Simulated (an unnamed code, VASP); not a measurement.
Ir: VASP beside the unnamed code

```
Ir
1.0
     0.01680    1.91970    1.91970
     1.91970    0.01680    1.91970
     1.93650    1.93650    0.00000
Ir
1
Direct
  0.00000 0.00000 0.00000
```

Change from the starting cell: strain +0.0175 x Voigt [0, 0, 0, 0, 0, 1], atoms carried along.

Alike in both runs: task single point; functional LDA; k mesh 22 × 22 × 22; occupations gaussian, width 0.15 eV; no spin polarisation.

|  | VASP | unnamed code |
| --- | --- | --- |
| version | VASP 6.6.1 | unnamed code |
| potentials or method | VASP PAW LDA potentials, release 64 (Ir_sv_GW) | scalar-relativistic, plane waves, PAW |
| plane-wave cutoff (eV) | 560 | 420 |
| valence electrons in the cell | 17 | 17 |

The unnamed code gave:

- gap on the k mesh at the Fermi level (eV): none
- pressure (GPa): -8.3
- traceless stress, the component that is largest in VASP (GPa): -4.67

Question: What did VASP give for the same quantities?

Answer: gap on the k mesh at the Fermi level (eV): none; pressure (GPa): -8.7; traceless stress, the component that is largest in VASP (GPa): -4.68.

LDA's correlation is that of Perdew and Zunger in VASP and of Perdew and Wang (1992) in the unnamed code. A gap of «none» marks a metal or a gap that the smearing closes.

Neither program's run includes spin-orbit coupling.

Run times:

|  | VASP | unnamed code |
| --- | --- | --- |
| wall time | not given | 17 s |
| run on | 1 core | 1 thread |
| processor | Intel Xeon 6975P-C (Granite Rapids) | not recorded |
| launch command | `mpirun -np 1 vasp_std > vasp.out` | `dft run input.yaml --threads 1 --pin off --max-ram 1228MiB --backend cpu --events-out ev --progress --plain --runs-dir out` |

Each run was timed once on a host shared with other jobs, which can slow it. A time includes anything else that the run computed. The unnamed code was a development build.
